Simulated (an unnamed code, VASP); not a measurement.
This is a calculation of Cd3Se for the unnamed code.

The input input.yaml:

```yaml
crystal:
  lattice:
    - [-2.0544696389, 2.0544696389, 6.1273929629]
    - [2.0544696389, -2.0544696389, 6.1273929629]
    - [2.0544696389, 2.0544696389, -6.1273929629]
  atoms:
    - { symbol: Cd, position: [0.5, 0.5, 0.0] }
    - { symbol: Cd, position: [0.25, 0.75, 0.5] }
    - { symbol: Cd, position: [0.75, 0.25, 0.5] }
    - { symbol: Se, position: [0.0, 0.0, 0.0] }
kpoints:
  mp_grid: { grid: [9, 9, 9] }
scf:
  occupations: { method: fermi_dirac, width: 0.05 }
hamiltonian:
  xc: lda
  pseudopotentials: { kind: all_electron, lapw: { basis_error: 0.002 } }
output:
  forces: true
  stress: true
  eigenvalues: true
```

Potentials or basis: all-electron LAPW, scalar-relativistic.

The run is started by

```bash
$ dft run input.yaml --threads 2 --pin off --max-ram 8192MiB --backend cpu --events-out ev --progress --plain --runs-dir out
```

Translate it to VASP 6.6.1. Potentials there: VASP PAW LDA potentials, release 64 (Cd, Se).

As run (the cutoff follows the program's own potentials):

The input INCAR:

```
PREC = Accurate
ENCUT = 520
EDIFF = 1E-7
ISMEAR = -1
SIGMA = 0.05
LREAL = F
LASPH = T
NELM = 100
ALGO = Normal
ISIF = 2
LWAVE = F
LCHARG = F
GGA = CA
NBANDS = 29
```

The input KPOINTS:

```
regular mesh
0
Gamma
  9 9 9
```

The input POSCAR:

```
Cd3Se
1.0
   -2.0544696389      2.0544696389      6.1273929629
    2.0544696389     -2.0544696389      6.1273929629
    2.0544696389      2.0544696389     -6.1273929629
Cd Se
3 1
Direct
    0.5000000000      0.5000000000      0.0000000000
    0.2500000000      0.7500000000      0.5000000000
    0.7500000000      0.2500000000      0.5000000000
    0.0000000000      0.0000000000      0.0000000000
```

Potentials or basis: VASP PAW LDA potentials, release 64 (Cd, Se).

Run with:

```sh
$ cat potpaw_LDA.64/Cd/POTCAR potpaw_LDA.64/Se/POTCAR > POTCAR
$ mpirun -np 1 vasp_std > vasp.out
```

Both were run:

|  | VASP | unnamed code | unnamed code less VASP |
| --- | --- | --- | --- |
| gap on the k mesh at the Fermi level (eV) | none | none | - |
| pressure (GPa) | -5.9 | -6.1 | -0.25 |
| traceless stress, the component that is largest in VASP (GPa) | 2.62 | 2.81 | +0.184 |

LDA's correlation is that of Perdew and Zunger in VASP and of Perdew and Wang (1992) in the unnamed code. A gap of «none» marks a metal or a gap that the smearing closes. The unnamed code ran all-electron here, and VASP with PAW potentials.

How long it took:

|  | unnamed code | VASP |
| --- | --- | --- |
| wall time | 12 s | not given |
| run on | 2 threads | 1 core |
| processor | AMD EPYC 9R45 (Zen 5) | Intel Xeon 8259CL |
| launch command | `dft run input.yaml --threads 2 --pin off --max-ram 8192MiB --backend cpu --events-out ev --progress --plain --runs-dir out` | `mpirun -np 1 vasp_std > vasp.out` |

Each time is that of a single run on a shared host, so it is rough. A run may also have computed things that aren't shown. The unnamed code was a development build. These times show the scale of the cost.
